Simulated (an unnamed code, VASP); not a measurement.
Na in VASP and in the unnamed code

The input INCAR:

```
PREC = Accurate ; ENCUT = 520
EDIFF = 1E-6 ; ISMEAR = -1
SIGMA = 0.1 ; LREAL = False
LASPH = True ; NELM = 100
ALGO = Normal ; ISIF = 2
LWAVE = False ; LCHARG = True
LELF = True ; LVHAR = True
NBANDS = 22
```

KPOINTS

```
regular mesh
0
Gamma
  11 11 3
```

The input POSCAR:

```
Na
1.0
    3.6726610415      0.0000000000      0.0000000000
   -1.8363305208      3.1806177615      0.0000000000
    0.0000000000      0.0000000000     11.9221335142
Na
4
Direct
    0.0000000000      0.0000000000      0.0000000000
    0.0000000000      0.0000000000      0.5000000000
    0.3333333333      0.6666666667      0.2500000000
    0.6666666667      0.3333333333      0.7500000000
```

Input for the unnamed code:

```yaml
crystal:
  lattice:
    - [3.6726610415, 0.0, 0.0]
    - [-1.8363305208, 3.1806177615, 0.0]
    - [0.0, 0.0, 11.9221335142]
  atoms:
    - { symbol: Na, position: [0.0, 0.0, 0.0] }
    - { symbol: Na, position: [0.0, 0.0, 0.5] }
    - { symbol: Na, position: [0.3333333333, 0.6666666667, 0.25] }
    - { symbol: Na, position: [0.6666666667, 0.3333333333, 0.75] }
hamiltonian:
  xc: lda
  pseudopotentials:
    kind: paw
    paw:
      Na: "pseudopotentials/Na.paw"
basis:
  ecutwfc: 420
  fft_grid_basis: typed
kpoints:
  mp_grid: { grid: [11, 11, 3], shift: [0, 0, 0] }
magnetization:
  spin_polarized: false
scf:
  occupations: { method: fermi_dirac, width: 0.1 }
  lower_state_search: "off"
output:
  stress: true
```

Alike in both runs: task single point; functional LDA; k mesh 11 × 11 × 3; occupations fermi-dirac, width 0.1 eV; no spin polarisation.

```csv
,VASP,unnamed code
version,VASP 6.6.1,unnamed code
potentials or method,"VASP PAW LDA potentials, release 64 (Na_pv)","plane waves (420 eV) with PAW, scalar-relativistic"
plane-wave cutoff (eV),520,420
valence electrons in the cell,28,36
```

```tsv
	VASP	unnamed code	unnamed code less VASP
pressure (GPa)	-0.3	-0.3	+0.02
traceless stress, the component that is largest in VASP (GPa)	0.16	0.16	+0.001
```

The unnamed code warns that its potentials were made for another functional, while VASP's fit it. LDA's correlation is that of Perdew and Zunger in VASP and of Perdew and Wang (1992) in the unnamed code. VASP's potentials hold 28 valence electrons a cell and the unnamed code's 36, so a difference there can come from the potentials and not from the codes.

Time and hardware:

- unnamed code: 1.6 s of wall time on 2 threads of an Arm Neoverse V2.

Each time is that of a single run on a shared host, so it is rough. A run may also have computed things that aren't shown. The unnamed code was a development build.
